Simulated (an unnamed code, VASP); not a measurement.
## One calculation of CdO, two programs

```
Cd O
1.0
     0.00000    2.34950    2.34950
     2.34950    0.00000    2.34950
     2.34950    2.34950    0.00000
Cd O
1 1
Direct
  0.00000 0.00000 0.00000
  0.50000 0.50000 0.50000
```

Alike in both runs: task single point; functional PBEsol; k mesh 8 × 8 × 8; occupations fermi-dirac, width 0.05 eV; no spin polarisation.

|  | VASP | unnamed code |
| --- | --- | --- |
| version | VASP 6.6.1 | unnamed code |
| potentials or method | VASP PAW PBE potentials, release 64 (Cd, O), cutoff 600 eV | all-electron PAW datasets made for the crystal |

The unnamed code gave:

```
gap on the k mesh at the Fermi level (eV) : none
pressure (GPa)                            : -0.8
```

What did VASP give for the same quantities?

gap on the k mesh at the Fermi level (eV): none; pressure (GPa): 0.5.

VASP's potentials were made for PBE, not for PBEsol. A gap of «none» marks a metal or a gap that the smearing closes. The unnamed code ran all-electron here, and VASP with PAW potentials.

Noted on the unnamed code's run: the k mesh is thin for a metal, which can move the energy by tens of meV per atom.

How long it took:

- unnamed code: 1.9 s of wall time on 2 threads of an Intel Xeon 6975P-C (Granite Rapids), started by `dft run input.yaml --threads 2 --pin off --max-ram 8192MiB --backend cpu --events-out ev --progress --plain --runs-dir out`.

Each run was timed once on a host shared with other jobs, which can slow it. A time includes anything else that the run computed. The unnamed code was a development build.
